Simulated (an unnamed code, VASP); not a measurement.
One calculation of Na3Ti, two programs

Contents of INCAR:

```
SYSTEM = Na3Ti
  PREC = Accurate
  ENCUT = 600
  EDIFF = 1E-6
  ISMEAR = 0
  SIGMA = 0.1
  LREAL = .FALSE.
  LASPH = .TRUE.
  NELM = 80
  ALGO = Normal
  ISIF = 3
  LWAVE = .FALSE.
  LCHARG = .FALSE.
  GGA = PE
  IBRION = 2
  NSW = 90
  EDIFFG = -0.04
```

The input KPOINTS:

```
Automatic mesh
0
G
  4 4 4
  0 0 0
```

POSCAR

```
Na3Ti
1.0
    4.2159504304      0.0000000000      0.0000000000
    0.0000000000      4.2159504304      0.0000000000
    0.0000000000      0.0000000000      4.2159504304
Na Ti
3 1
Direct
    0.0000000000      0.5000000000      0.5000000000
    0.5000000000      0.0000000000      0.5000000000
    0.5000000000      0.5000000000      0.0000000000
    0.0000000000      0.0000000000      0.0000000000
```

Input for the unnamed code:

```yaml
crystal:
  lattice:
    - [4.2159504304, 0.0, 0.0]
    - [0.0, 4.2159504304, 0.0]
    - [0.0, 0.0, 4.2159504304]
  atoms:
    - { symbol: Na, position: [0.0, 0.5, 0.5] }
    - { symbol: Na, position: [0.5, 0.0, 0.5] }
    - { symbol: Na, position: [0.5, 0.5, 0.0] }
    - { symbol: Ti, position: [0.0, 0.0, 0.0] }
basis:
  ecutwfc: 420
kpoints:
  mp_grid: { grid: [4, 4, 4] }
hamiltonian:
  xc: pbe
scf:
  occupations: { method: gaussian, width: 0.1 }
  lower_state_search: "off"
output:
  forces: true
  stress: true
  eigenvalues: true
relax:
  adjacent_minimum: "off"
  f_tol: 0.04
  max_steps: 70
  cell: { stress_tol: 0.4 }
```

Alike in both runs: task relaxation of cell and atoms; functional PBE; k mesh 4 × 4 × 4; occupations gaussian, width 0.1 eV; no spin polarisation.

```csv
,VASP,unnamed code
version,VASP 6.6.1,unnamed code
potentials or method,"VASP PAW PBE potentials, release 64 (Na_pv, Ti_sv)","scalar-relativistic, plane waves, PAW"
plane-wave cutoff (eV),600,420
valence electrons in the cell,33,39
```

VASP gave:

- gap on the k mesh at the Fermi level, each at its own relaxed structure (eV): none
- relaxed volume (Å³/atom): 28.32
- relaxed length of the cell vector where the two differ most in proportion (Å): 4.839

Q: Which values does the unnamed code return?

A: gap on the k mesh at the Fermi level, each at its own relaxed structure (eV): none; relaxed volume (Å³/atom): 28.37; relaxed length of the cell vector where the two differ most in proportion (Å): 4.842.

A gap of «none» marks a metal or a gap that the smearing closes. VASP's potentials hold 33 valence electrons a cell and the unnamed code's 39, so a difference there can come from the potentials and not from the codes.

The k mesh is coarse, so the values compare programs but aren't converged. Noted on VASP's run: the volume moved by over 15 %.

Cost of the runs:

|  | unnamed code | VASP |
| --- | --- | --- |
| wall time | 9.5 s | not given |
| run on | 1 thread | 1 core |
| processor | Arm Neoverse V2 | Intel Xeon 8259CL |
| launch command | `dft run input.yaml --threads 1 --pin off --max-ram 2560MiB --backend cpu --events-out ev --progress --plain --runs-dir out` | `mpirun -np 1 vasp_std > vasp.out` |

Each time is that of a single run on a host shared with other jobs, which can slow it. The unnamed code's time covers its whole relaxation, of 8 steps. The unnamed code was a development build.
